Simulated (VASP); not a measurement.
Write the native input for VASP 6.6.1 that does the following.

```yaml
Task: relaxation of cell and atoms
Functional: PBE
Dispersion: D3(BJ)
Potentials_or_basis: VASP PAW PBE potentials, release 64 (Cd, F)
Cutoff: 600 eV
k_mesh: 8 × 8 × 8
Occupations: gaussian, width 0.02 eV
Spin: no spin polarisation
Dipole_correction: no
Further_INCAR_settings: ALGO = Normal; EDIFF = 1e-07; IBRION = 2; EDIFFG = -0.002; NSW = 100; ISIF = 3
```

The structure of CdF2 lies in POSCAR:

```
CdF2
1.0
    0.0000000000      2.7000000000      2.7000000000
    2.7000000000      0.0000000000      2.7000000000
    2.7000000000      2.7000000000      0.0000000000
Cd F
1 2
Direct
    0.0000000000      0.0000000000      0.0000000000
    0.2500000000      0.2500000000      0.2500000000
    0.7500000000      0.7500000000      0.7500000000
```

These files were run (other wordings do the same):

INCAR

```
ALGO     = Normal         # electronic algorithm
EDIFF    = 1E-7           # SCF threshold, eV
EDIFFG   = -0.002         # ionic threshold
ENCUT    = 600            # plane-wave cutoff, eV
GGA      = PE             # functional
GGA_COMPAT= False        
IBRION   = 2              # ionic algorithm
ISIF     = 3              # what is computed and relaxed
ISMEAR   = 0              # smearing method
IVDW     = 12             # dispersion correction
LASPH    = True           # aspherical terms in the spheres
LCHARG   = False          # write CHGCAR
LREAL    = False          # projectors in reciprocal space
LWAVE    = False          # write WAVECAR
NELM     = 120            # most SCF steps
NELMIN   = 4            
NSW      = 100            # ionic steps
PREC     = Accurate       # precision mode
SIGMA    = 0.02           # smearing width, eV
```

KPOINTS

```
k-points
0
Gamma
  8 8 8
```

Potentials or basis: VASP PAW PBE potentials, release 64 (Cd, F).

Command:

```console
$ cat potpaw_PBE.64/Cd/POTCAR potpaw_PBE.64/F/POTCAR > POTCAR
$ mpirun -np 1 vasp_std > vasp.out
```

It gave:

```
Relaxed volume                        : 13.52 Å³/atom
Relaxed cell                          : a = 3.856 Å, b = 3.856 Å, c = 3.856 Å, α = 60.00°, β = 60.00°, γ = 60.00°
Space group after relaxing (to 0.1 Å) : Fm-3m (No. 225)
Energy gained by relaxing             : 3.8 meV/atom
Ionic steps                           : 3
Pressure after relaxing               : 0.0 GPa
Band gap on the k mesh                : 2.94 eV (least direct gap 3.48 eV)
Dispersion energy per atom            : -0.161 eV
```

It took 47 s on 1 thread of Intel Xeon 8481C, with other jobs on the host, peak memory 0.21 GiB.
